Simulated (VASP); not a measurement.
Crystal: Cs2As.

```
Cs As
1.0
     0.00000    3.79198    3.79198
     3.79198    0.00000    3.79198
     3.79198    3.79198    0.00000
Cs As
2 1
Direct
  0.25000 0.25000 0.25000
  0.75000 0.75000 0.75000
  0.00000 0.00000 0.00000
```

| Item | Value |
| --- | --- |
| Program | VASP 6.6.1 |
| Task | relaxation of cell and atoms |
| Functional | PBEsol |
| Potentials or basis | VASP PAW PBE potentials, release 64 (Cs_sv, As) |
| Cutoff | 500 eV |
| k mesh | 4 × 4 × 4 |
| Occupations | fermi-dirac, width 0.0902 eV |
| Spin | no spin polarisation |

At the start: pressure 7.0 GPa; volume 36.35 Å³/atom.

How do energy, volume and symmetry change on relaxing?

Over 4 steps the energy falls by 226.4 meV/atom and the volume is 49.87 Å³/atom (+37.2 %); space group Fm-3m (No. 225, to 0.1 Å) before and after.

The path:
```tsv
step	energy change (eV)	largest force (eV/Å)	pressure (GPa)	volume (Å³)
1	0.0000	0.0000	7.05	109.05
2	-0.6269	0.0000	1.31	136.28
3	-0.6734	0.0000	0.39	145.33
4	-0.6791	0.0000	0.05	149.62
```

Final structure:
```
Cs As
1.0
     0.00000    4.21363    4.21363
     4.21363    0.00000    4.21363
     4.21363    4.21363    0.00000
Cs As
2 1
Direct
  0.25000 0.25000 0.25000
  0.75000 0.75000 0.75000
  0.00000 0.00000 0.00000
```

Caveat: the volume moved by over 15 % at a fixed basis, so the end points are rough; the PAW data sets were made with another functional, which shifts forces and pressure a little.

Cost: the PBEsol cell relaxation behind this (3 atoms in its input) took 72 s on one MPI rank of Intel Xeon 8481C. The command was `mpirun -np 1 vasp_std > vasp.out`. The host was shared with other jobs, which can slow a run.
